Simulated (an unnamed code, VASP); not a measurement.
One calculation of AlO, two programs

```
Al O
1.0
     2.81149    0.00000    0.00000
     0.00000    2.81149    0.00000
     0.00000    0.00000    2.81149
Al O
1 1
Direct
  0.50000 0.50000 0.50000
  0.00000 0.00000 0.00000
```

Alike in both runs: task single point; functional PBEsol; k mesh 12 × 12 × 12; occupations gaussian, width 0.0941 eV; no spin polarisation.

```csv
,VASP,unnamed code
version,VASP 6.6.1,unnamed code
potentials or method,"VASP PAW PBE potentials, release 64 (Al, O)",PAW plane waves
plane-wave cutoff (eV),600,420
valence electrons in the cell,9,9
```

VASP gave:

| Item | Value |
| --- | --- |
| pressure (GPa) | -9.8 |

Question: Which values does the unnamed code return?

Answer: Pressure (GPa): -9.6.

VASP's potentials were made for PBE, not for PBEsol. With one functional, cell and mesh, what is left measures potentials, basis and numerics.
